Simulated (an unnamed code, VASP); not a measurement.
Two plane-wave programs on Na3TeH

```xyz
5
Lattice="4.7600 0.0000 0.0000 0.0000 4.7600 0.0000 0.0000 0.0000 4.7600" Properties=species:S:1:pos:R:3 pbc="T T T"
Na    2.3800    0.0000    0.0000
Na    0.0000    2.3800    0.0000
Na    0.0000    0.0000    2.3800
Te    2.3800    2.3800    2.3800
H     0.0000    0.0000    0.0000
```

Alike in both runs: functional PBE; k mesh 6 × 6 × 6; occupations gaussian, width 0.02 eV; no spin polarisation.

The unnamed code relaxed the structure, and its values are those at the end. VASP's run is a single point on that final structure, the one shown.

|  | VASP | unnamed code |
| --- | --- | --- |
| version | VASP 6.6.1 | unnamed code |
| potentials or method | VASP PAW PBE potentials, release 64 (Na_pv, Te, H) | scalar-relativistic, plane waves, PAW |
| plane-wave cutoff (eV) | 520 | 420 |
| valence electrons in the cell | 28 | 44 |

```tsv
	VASP	unnamed code	unnamed code less VASP
gap on the k mesh at the Fermi level (eV)	2.63	2.63	+0.001
least direct gap on the mesh (eV)	2.81	2.81	+0.002
pressure (GPa)	0.0	0.0	-0.01
```

VASP's potentials hold 28 valence electrons a cell and the unnamed code's 44, so a difference there can come from the potentials and not from the codes.

Spin-orbit coupling is off throughout.

How long it took:

- unnamed code: 24 s of wall time on 1 thread of an Intel Xeon Platinum 8259CL (Skylake/Cascade Lake), started by `dft run input.yaml --threads 1 --pin off --max-ram 2048MiB --backend cpu --events-out ev --progress --plain --runs-dir out`.

Each run was timed once on a shared host, so it is rough. The unnamed code's time covers its whole relaxation, of 6 steps. The unnamed code was a development build.
